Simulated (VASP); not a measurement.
# SrSiSb (P4/nmm) in VASP: single point with PBE

Aim: the single point of SrSiSb with PBE.

All numbers are computed with VASP 6.6.1; they aren't measurements. Logs are shortened: lines on timing, memory, paths and dates and some standing lists are left out, and cuts for length are marked.

## 1. The cell of the first run

Symmetry: P4/nmm, No. 129, tetragonal system. Conventional cell: a = 4.291 Å, b = 4.291 Å, c = 8.295 Å, α = 90.00°, β = 90.00°, γ = 90.00°. Within 3.6 Å of Sr (site symmetry 4mm) lie 4 Si at 2.71 Å and 4 Sb at 3.15 Å. Si (site symmetry -4m2) has 4 Sr at 2.71 Å and 4 Si at 3.03 Å and 4 Sb at 3.29 Å within 3.6 Å. Within 4.3 Å of Sb (site symmetry 4mm) lie 6 Sr at 3.15 to 4.15 Å and 4 Si at 3.29 Å and 4 Sb at 4.29 Å.

## 2. Single point, PBE

INCAR

```
SYSTEM = SrSiSb
ALGO     = Normal         ! electronic algorithm
EDIFF    = 1E-6           ! SCF threshold, eV
ENCUT    = 500            ! plane-wave cutoff, eV
GGA      = PE             ! functional
GGA_COMPAT= .False.      
ISIF     = 2              ! what is computed and relaxed
ISMEAR   = 1              ! smearing method
LASPH    = .True.         ! aspherical terms in the spheres
LCHARG   = .True.         ! write CHGCAR
LELF     = .True.         ! ELF
LREAL    = .False.        ! projectors in reciprocal space
LVHAR    = .True.       
LWAVE    = .False.        ! write WAVECAR
NBANDS   = 28             ! bands
NELM     = 120            ! most SCF steps
PREC     = Accurate       ! precision mode
SIGMA    = 0.0693         ! smearing width, eV
```

KPOINTS

```
k-points
0
Gamma
  8 8 4
  0 0 0
```

POSCAR

```
SrSiSb
1.0
    4.2906730000      0.0000000000      0.0000000000
    0.0000000000      4.2906730000      0.0000000000
    0.0000000000      0.0000000000      8.2947130000
Sr Si Sb
2 2 2
Direct
    0.0000000000      0.5000000000      0.2000000000
    0.5000000000      0.0000000000      0.8000000000
    0.0000000000      0.0000000000      0.0000000000
    0.5000000000      0.5000000000      0.0000000000
    0.0000000000      0.5000000000      0.7000000000
    0.5000000000      0.0000000000      0.3000000000
```

Potentials or basis: VASP PAW PBE potentials, release 64 (Sr_sv, Si, Sb).

Launch:

```
$ cat potpaw_PBE.64/Sr_sv/POTCAR potpaw_PBE.64/Si/POTCAR potpaw_PBE.64/Sb/POTCAR > POTCAR
$ mpirun -np 1 vasp_std > vasp.out
```

OUTCAR:

```text
SYSTEM = SrSiSb
   EDIFF = 1E-6
   ENCUT = 500
   GGA = PE
   ISIF = 2
   ISMEAR = 1
   LASPH = .True.
   LREAL = .False.
   NELM = 120
   PREC = Accurate

 ion  position               nearest neighbor table
   1  0.000  0.500  0.200-   3 2.71   4 2.71   3 2.71   4 2.71   6 3.15   6 3.15   6 3.15   6 3.15
                             5 4.15   5 4.15   2 4.50   2 4.50   2 4.50   2 4.50
   2  0.500  0.000  0.800-   3 2.71   4 2.71   4 2.71   3 2.71   5 3.15   5 3.15   5 3.15   5 3.15
                             6 4.15   6 4.15   1 4.50   1 4.50   1 4.50   1 4.50
   3  0.000  0.000  0.000-   1 2.71   2 2.71   1 2.71   2 2.71   4 3.03   4 3.03   4 3.03   4 3.03
                             5 3.29   6 3.29   6 3.29   5 3.29
   4  0.500  0.500  0.000-   1 2.71   2 2.71   2 2.71   1 2.71   3 3.03   3 3.03   3 3.03   3 3.03
                             5 3.29   6 3.29   5 3.29   6 3.29
   5  0.000  0.500  0.700-   2 3.15   2 3.15   2 3.15   2 3.15   3 3.29   4 3.29   4 3.29   3 3.29
                             1 4.15   1 4.15
   6  0.500  0.000  0.300-   1 3.15   1 3.15   1 3.15   1 3.15   4 3.29   4 3.29   3 3.29   3 3.29
                             2 4.15   2 4.15

  LATTYP: Found a simple tetragonal cell.
 ALAT       =     4.2906730000
 C/A-ratio  =     1.9331962608

  Lattice vectors:

 A1 = (   4.2906730000,   0.0000000000,   0.0000000000)
 A2 = (   0.0000000000,   4.2906730000,   0.0000000000)
 A3 = (   0.0000000000,   0.0000000000,   8.2947130000)

Analysis of symmetry for initial positions (statically):
=====================================================================
 Subroutine PRICEL returns:
 Original cell was already a primitive cell.

 Routine SETGRP: Setting up the symmetry group for a
 simple tetragonal supercell.

 Subroutine GETGRP returns: Found 16 space group operations
 (whereof  8 operations were pure point group operations)
 out of a pool of 16 trial point group operations.

The static configuration has the point symmetry D_2d.
 The point group associated with its full space group is D_4h.

Analysis of symmetry for dynamics (positions and initial velocities):
=====================================================================
 Subroutine PRICEL returns:
 Original cell was already a primitive cell.

 Routine SETGRP: Setting up the symmetry group for a
 simple tetragonal supercell.

 Subroutine GETGRP returns: Found 16 space group operations
 (whereof  8 operations were pure point group operations)
 out of a pool of 16 trial point group operations.

The dynamic configuration has the point symmetry D_2d.
 The point group associated with its full space group is D_4h.

 Subroutine INISYM returns: Found 16 space group operations
 (whereof  8 operations are pure point group operations),
 and found     1 'primitive' translations

----------------------------------------------------------------------------------------

                                     Primitive cell

  volume of cell :     152.7046

  direct lattice vectors                    reciprocal lattice vectors
     4.290673000  0.000000000  0.000000000     0.233063671  0.000000000  0.000000000
     0.000000000  4.290673000  0.000000000     0.000000000  0.233063671  0.000000000
     0.000000000  0.000000000  8.294713000     0.000000000  0.000000000  0.120558722

  length of vectors
     4.290673000  4.290673000  8.294713000     0.233063671  0.233063671  0.120558722

  position of ions in fractional coordinates (direct lattice)
     0.000000000  0.500000000  0.200000000
     0.500000000  0.000000000  0.800000000
     0.000000000  0.000000000  0.000000000
     0.500000000  0.500000000  0.000000000
     0.000000000  0.500000000  0.700000000
     0.500000000  0.000000000  0.300000000

  ion indices of the primitive-cell ions
   primitive index   ion index
                 1           1
                 2           2
                 3           3
                 4           4
                 5           5
                 6           6

----------------------------------------------------------------------------------------

 KPOINTS: k-points

Automatic generation of k-mesh.
 Grid dimensions read from file:
 generate k-points for:    8    8    4

 Generating k-lattice:

  Cartesian coordinates                     Fractional coordinates (reciprocal lattice)
     0.029132959  0.000000000  0.000000000     0.125000000  0.000000000  0.000000000
     0.000000000  0.029132959  0.000000000     0.000000000  0.125000000  0.000000000
     0.000000000  0.000000000  0.030139681     0.000000000  0.000000000  0.250000000

  Length of vectors
     0.029132959  0.029132959  0.030139681

  Shift w.r.t. Gamma in fractional coordinates (k-lattice)
     0.000000000  0.000000000  0.000000000

 Subroutine IBZKPT returns following result:
 ===========================================

 Found     45 irreducible k-points:

 Following reciprocal coordinates:
            Coordinates               Weight
  0.000000  0.000000  0.000000      1.000000
  0.125000  0.000000  0.000000      4.000000
  0.250000  0.000000  0.000000      4.000000
  0.375000  0.000000  0.000000      4.000000
  0.500000  0.000000  0.000000      2.000000
  0.125000  0.125000  0.000000      4.000000
[... 16 lines left out ...]
  0.375000  0.125000  0.250000     16.000000
  0.500000  0.125000  0.250000      8.000000
 [... further k-points ...]
   k-points           NKPTS =     45   k-points in BZ     NKDIM =     45   number of bands    NBANDS=     28
   number of dos      NEDOS =    301   number of ions     NIONS =      6
   total plane-waves  NPLWV =  61440
   dimension x,y,z NGX =    32 NGY =   32 NGZ =   60
   dimension x,y,z NGXF=    64 NGYF=   64 NGZF=  120
   ions per type =               2   2   2
   NGX,Y,Z   is equivalent  to a cutoff of  12.40, 12.40, 12.03 a.u.
   NGXF,Y,Z  is equivalent  to a cutoff of  24.80, 24.80, 24.05 a.u.
 SYSTEM =  SrSiSb
   PREC   = accura    normal or accurate (medium, high low for compatibility)
   ISTART =      0    job   : 0-new  1-cont  2-samecut
   ICHARG =      2    charge: 1-file 2-atom 10-const
   ISPIN  =      1    spin polarized calculation?
   LNONCOLLINEAR =      F non collinear calculations
   LSORBIT =      F    spin-orbit coupling
   LASPH  =      T    aspherical Exc in radial PAW
   ENCUT  =  500.0 eV  36.75 Ry    6.06 a.u.   7.82  7.82 15.12*2*pi/ulx,y,z
   NELM   =    120;   NELMIN=  2; NELMDL= -5     # of ELM steps
   EDIFF  = 0.1E-05   stopping-criterion for ELM
   LREAL  =      F    real-space projection
   EDIFFG = 0.1E-04   stopping-criterion for IOM
   NSW    =      0    number of steps for IOM
   IBRION =     -1    ionic relax: 0-MD 1-quasi-New 2-CG
   NFREE  =      0    steps in history (QN), initial steepest desc. (CG)
   ISIF   =      2    stress and relaxation
   ISYM   =      2    0-nonsym 1-usesym 2-fastsym
   POTIM  = 0.5000    time-step for ionic-motion
   TEBEG  =    0.0;   TEEND  =   0.0 temperature during run
   PSTRESS=    0.0 pullay stress
   NELECT =      38.0000    total number of electrons
   NUPDOWN=      -1.0000    fix difference up-down
   EMIN   =  10.00;   EMAX   =-10.00  energy-range for DOS
   EFERMI =   0.00;   METHOD = LEGACY
   ISMEAR =     1;   SIGMA  =   0.07  broadening in eV -4-tet -1-fermi 0-gaus
   EFERMI_NEDOS =   21; number of points for ismear=-14 and -15
   IALGO  =     38    algorithm
   IMIX   =      4    mixing-type and parameters
     AMIX     =   0.40;   BMIX     =  1.00
     AMIX_MAG =   1.60;   BMIX_MAG =  1.00
  volume/ion in A,a.u.               =      25.45       171.75
  Fermi-wavevector in a.u.,A,eV,Ry     =   1.029719  1.945886 14.426540  1.060321
  Thomas-Fermi vector in A             =   2.163781
   LORBIT       =      0    0 simple, 1 ext, 2 COOP (PROOUT), +10 PAW based schemes
   GGA     = PE    functional components
   LHFCALC =     F    Hartree Fock is set to
   AEXX    =    0.0000 exact exchange contribution
   IVDW    =     0    specifies the selected vdW correction
   LEPSILON=     F    determine dielectric tensor
   LRPA    =     F    only Hartree local field effects (RPA)
 non-spin polarized calculation
 Methfessel and Paxton  Order N= 1 SIGMA  =   0.07
  energy-cutoff  :      500.00
  volume of cell :      152.70
 maximum number of plane-waves:      3904
 NGX is ok and might be reduce to    32

 number of electron      38.0000000 magnetization

 Free energy of the ion-electron system (eV)
  ---------------------------------------------------
  ext. energy  EPLUGINS =         0.00000000
  ---------------------------------------------------
  free energy    TOTEN  =       -19.23053674 eV

  energy without entropy =      -19.23054558  energy(sigma->0) =      -19.23053969

 E-fermi :   5.5641     XC(G=0):  -9.6394

 val. band max:        5.5588607082   @ k =   0.3750   0.3750   0.5000
 cond. band min:       5.5642178593   @ k =   0.0000   0.0000   0.0000
 fundamental gap:      0.0053571511
 Fermi energy:         5.5641181218

 k-point     1 :       0.0000    0.0000    0.0000
  band No.  band energies     occupation
      1     -28.9284      2.00000
      2     -28.9161      2.00000
      3     -11.5176      2.00000
      4     -11.2338      2.00000
      5     -11.2229      2.00000
      6     -11.2229      2.00000
[... 20 lines left out ...]
     27       9.2140      0.00000
     28       9.3969      0.00000

 k-point     2 :       0.1250    0.0000    0.0000
  band No.  band energies     occupation
      1     -28.9267      2.00000
      2     -28.9153      2.00000
      3     -11.5099      2.00000
      4     -11.2824      2.00000
      5     -11.2209      2.00000
      6     -11.2155      2.00000
[... 20 lines left out ...]
     27       9.1070      0.00000
     28       9.3163      0.00000

 k-point     3 :       0.2500    0.0000    0.0000
  band No.  band energies     occupation
      1     -28.9223      2.00000
      2     -28.9136      2.00000
      3     -11.5021      2.00000
      4     -11.3876      2.00000
      5     -11.2754      2.00000
      6     -11.2288      2.00000
[... 616 lines left out ...]
      3     -11.5171      2.00000
      4     -11.4788      2.00000
      5     -11.2948      2.00000
      6     -11.2513      2.00000
[... 20 lines left out ...]
     27      10.1203      0.00000
     28      10.5383      0.00000

 k-point    24 :       0.5000    0.1250    0.2500
  band No.  band energies     occupation
      1     -28.9125      2.00000
      2     -28.9125      2.00000
      3     -11.5287      2.00000
      4     -11.5287      2.00000
      5     -11.2740      2.00000
      6     -11.2740      2.00000
[... 20 lines left out ...]
     27       9.9061      0.00000
     28       9.9061      0.00000

 [... further k-points ...]

------------------------ aborting loop because EDIFF is reached ----------------------------------------

  FORCE on cell =-STRESS in cart. coord.  units (eV):
  Direction    XX          YY          ZZ          XY          YZ          ZX
  --------------------------------------------------------------------------------------
  -------------------------------------------------------------------------------------
  Total       15.2481548     15.2481548      6.7208093      0.0000000      0.0000000      0.0000000
  in kB      159.9836775    159.9836775     70.5147472      0.0000000      0.0000000      0.0000000
  external PRESSURE =     130.1607008 kB  Pullay stress =       0.0000000 kB

 VOLUME and BASIS-vectors are now :
 -----------------------------------------------------------------------------
  energy-cutoff  :      500.00
  volume of cell :      152.70
      direct lattice vectors                 reciprocal lattice vectors
     4.290673000  0.000000000  0.000000000     0.233063671  0.000000000  0.000000000
     0.000000000  4.290673000  0.000000000     0.000000000  0.233063671  0.000000000
     0.000000000  0.000000000  8.294713000     0.000000000  0.000000000  0.120558722

 POSITION                                       TOTAL-FORCE (eV/Angst)
 -----------------------------------------------------------------------------------
      0.00000      2.14534      1.65894         0.000000      0.000000      3.115140
      2.14534      0.00000      6.63577        -0.000000      0.000000     -3.115140
      0.00000      0.00000      0.00000         0.000000      0.000000     -0.000000
      2.14534      2.14534      0.00000        -0.000000      0.000000     -0.000000
      0.00000      2.14534      5.80630        -0.000000      0.000000     -0.256197
      2.14534      0.00000      2.48841         0.000000      0.000000      0.256197
 -----------------------------------------------------------------------------------
    total drift:                                0.000000      0.000000      0.000000

  FREE ENERGIE OF THE ION-ELECTRON SYSTEM (eV)
  ---------------------------------------------------
  free  energy   TOTEN  =       -19.2305367417 eV

  energy  without entropy=      -19.2305455780  energy(sigma->0) =      -19.23053969
```

Run time: 2.3 min. Hardware: 1 thread of Intel Xeon 8481C, shared host; peak memory 0.35 GiB.

Results:

| Property | Result |
| --- | --- |
| Free energy | -19.2305 eV |
| Pressure | 13.0 GPa |
| Largest force | 3.115 eV/Å |
| Band gap on the k mesh | zero (bands 19 and 20 overlap by 0.73 eV) |

Forces in eV/Å, atoms in the order of the input:
```
Sr   0.000  0.000  3.115
Sr   0.000  0.000 -3.115
Si   0.000  0.000  0.000
Si   0.000  0.000  0.000
Sb   0.000  0.000 -0.256
Sb   0.000  0.000  0.256
```

Levels at points of the mesh, in eV from the Fermi level:
| k point | band 16 | band 17 | band 18 | band 19 | band 20 | band 21 | band 22 | band 23 |
| --- | --- | --- | --- | --- | --- | --- | --- | --- |
| (0.00, 0.00, 0.00) | -1.48 | -1.47 | -0.12 | -0.12 | 0.00 | 0.00 | 1.94 | 2.74 |
| (0.50, 0.00, 0.00) | -2.05 | -0.37 | -0.37 | 0.31 | 0.31 | 0.38 | 0.38 | 0.99 |
| (0.50, 0.50, 0.00) | -2.09 | -2.05 | -2.05 | -0.08 | -0.08 | 0.52 | 0.52 | 3.52 |
| (0.00, 0.00, 0.50) | -1.50 | -0.44 | -0.44 | 0.45 | 0.45 | 0.81 | 1.34 | 2.75 |
| (0.50, 0.00, 0.50) | -2.08 | -1.56 | -1.56 | 0.43 | 0.43 | 0.59 | 0.59 | 2.19 |
| (0.50, 0.50, 0.50) | -2.50 | -1.26 | -1.26 | -0.07 | -0.07 | 0.55 | 0.55 | 3.53 |

Caveat: the stress differs along the axes, from 7 to 16 GPa; spin-orbit coupling is left out, which moves the levels of the heavy elements; forces of over 1 eV/Å act on the atoms, so gaps and moduli don't describe the material at rest.
